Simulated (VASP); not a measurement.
Mg2C3, 5 atoms in the cell. The structure is hexagonal, space group P6/mmm (No. 191). Conventional cell: a = 3.496 Å, b = 3.496 Å, c = 6.108 Å, α = 90.00°, β = 90.00°, γ = 120.00°. Within 3.3 Å of Mg (site symmetry 6mm) lie 6 C at 2.40 Å and 2 Mg at 2.83 to 3.28 Å. C (site symmetry mmm) has 4 C at 1.75 Å within 2.3 Å. The cell was generated, and may not be a known phase.

| Property | Result |
| --- | --- |
| Program | VASP 6.6.1 |
| Task | single point |
| Functional | PBE |
| Potentials or basis | VASP PAW PBE potentials, release 64 (Mg, C) |
| Cutoff | 600 eV |
| k mesh | 5 × 5 × 3 |
| Occupations | gaussian, width 0.2 eV |
| Spin | no spin polarisation |
| Dipole correction | no |
| Further INCAR settings | ALGO = Normal; EDIFF = 1e-06; NBANDS = 16 |

Potentials or basis: VASP PAW PBE potentials, release 64 (Mg, C).

Command:

```sh
$ cat potpaw_PBE.64/Mg/POTCAR potpaw_PBE.64/C/POTCAR > POTCAR
$ mpirun -np 1 vasp_std > vasp.out
```

Hardware: 1 thread of Intel Xeon 8481C (shared host).

Q: Estimate the wall time of this run.

A: It took 15 s on 1 thread of Intel Xeon 8481C, on a shared host, peak memory 0.19 GiB. Counts: scf iterations 13, k points 10.
